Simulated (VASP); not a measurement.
Write the native input for VASP 6.6.1 that does the following.

- Task: single point
- Functional: BLYP
- Potentials or basis: VASP PAW PBE potentials, release 64 (Al, N)
- Cutoff: 600 eV
- k mesh: 12 × 12 × 4
- Occupations: gaussian, width 0.01 eV
- Spin: no spin polarisation
- Dipole correction: no
- Further INCAR settings: ALGO = Normal; EDIFF = 1e-06; NBANDS = 16

The structure of AlN lies in POSCAR:

```
AlN
1.0
    3.1130000000      0.0000000000      0.0000000000
   -1.5565000000      2.6959370820      0.0000000000
    0.0000000000      0.0000000000      4.9810000000
Al N
2 2
Direct
    0.3333333333      0.6666666667      0.0000000000
    0.6666666667      0.3333333333      0.5000000000
    0.3333333333      0.6666666667      0.3800000000
    0.6666666667      0.3333333333      0.8800000000
```

These files were run (other wordings do the same):

INCAR

```
PREC = Accurate
ENCUT = 600
EDIFF = 1E-6
ISMEAR = 0
SIGMA = 0.01
LREAL = False
LASPH = True
NELM = 120
ALGO = Normal
ISIF = 2
LWAVE = False
LCHARG = False
GGA = B5
ALDAX = 1.0
AGGAX = 1.0
AGGAC = 1.0
ALDAC = 0.0
NBANDS = 16
GGA_COMPAT = False
```

KPOINTS

```
Automatic mesh
0
Gamma
  12 12 4
```

Potentials or basis: VASP PAW PBE potentials, release 64 (Al, N).

Launch:

```bash
$ cat potpaw_PBE.64/Al/POTCAR potpaw_PBE.64/N/POTCAR > POTCAR
$ mpirun -np 1 vasp_std > vasp.out
```

It gave:

| Property | Result |
| --- | --- |
| Pressure | 6.9 GPa |
| Largest force | 0.115 eV/Å |
| Band gap on the k mesh | 4.50 eV |

Caveat: the cell stands under pressure; the PAW data sets were made with another functional, which shifts forces and pressure a little.

It took 84 s on 1 thread of Intel Xeon 8259CL (shared host), peak memory 0.19 GiB.
